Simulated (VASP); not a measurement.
# CoSi2: single point with r2SCAN

Crystal: CoSi2.

```
Co Si
1.0
     5.36029    0.00000    0.00000
     0.00000    5.36029    0.00000
     0.00000    0.00000    5.36029
Co Si
4 8
Direct
  0.00000 0.00000 0.00000
  0.00000 0.50000 0.50000
  0.50000 0.00000 0.50000
  0.50000 0.50000 0.00000
  0.25000 0.25000 0.75000
  0.25000 0.75000 0.25000
  0.75000 0.25000 0.25000
  0.75000 0.75000 0.75000
  0.25000 0.25000 0.25000
  0.25000 0.75000 0.75000
  0.75000 0.25000 0.75000
  0.75000 0.75000 0.25000
```

```yaml
Program: VASP 6.6.1
Task: single point
Functional: r2SCAN
Potentials_or_basis: VASP PAW PBE potentials, release 64 (Co, Si)
Cutoff: 660 eV
k_mesh: 3 × 3 × 3
Occupations: methfessel-paxton, width 0.1 eV
Spin: no spin polarisation
Dipole_correction: no
Further_INCAR_settings: ALGO = Normal; EDIFF = 1e-06; NBANDS = 46
```

```
Pressure               : -4.8 GPa
Band gap on the k mesh : zero (bands 34 and 35 overlap by 1.35 eV)
```

Levels at points of the mesh, in eV from the Fermi level:
```tsv
k point	band 29	band 30	band 31	band 32	band 33	band 34	band 35	band 36	band 37	band 38
(0.00, 0.00, 0.00)	-1.77	-1.77	-1.24	-1.24	-1.24	1.34	1.97	1.97	1.97	3.31
```

It took 3.8 min on 1 thread of Intel Xeon 8481C, with other jobs on the host, peak memory 0.37 GiB.

Caveat: the k points lie up to 0.39 Å⁻¹ apart, too coarse for converged energies and pressures of a metal; the PAW data sets were made with another functional, which shifts forces and pressure a little. Spin polarisation is off, so any magnetic state and its effect on volume and gap are missing.
